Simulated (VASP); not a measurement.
Sr8Zr8O23 (a cell with a defect), 39 atoms in the cell. The cell holds a defect, 39 atoms: a = 8.260 Å, b = 8.260 Å, c = 8.260 Å, α = 90.00°, β = 90.00°, γ = 90.00°. 

```yaml
Program: VASP 6.6.1
Task: single point
Functional: PBEsol
Potentials_or_basis: VASP PAW PBE potentials, release 64 (Sr_sv, Zr_sv, O)
Cutoff: 520 eV
k_mesh: 1 × 1 × 1, shifted
Occupations: fermi-dirac, width 0.05 eV
Spin: no spin polarisation
Dipole_correction: no
Further_INCAR_settings: LREAL = Auto; ALGO = Normal; EDIFF = 1e-06; NBANDS = 182; ISYM = 0
```

Potentials or basis: VASP PAW PBE potentials, release 64 (Sr_sv, Zr_sv, O).

Command:

```console
$ cat potpaw_PBE.64/Sr_sv/POTCAR potpaw_PBE.64/Zr_sv/POTCAR potpaw_PBE.64/O/POTCAR > POTCAR
$ mpirun -np 1 vasp_std > vasp.out
```

Hardware: 1 thread of Oxide Virtual Turin-like Processor, with other jobs on the host.

Q: Estimate the wall time of this run.

A: Run time: 11 min on 1 thread of Oxide Virtual Turin-like Processor, with other jobs on the host, peak memory 0.69 GiB. Counts: scf iterations 16, k points 4.
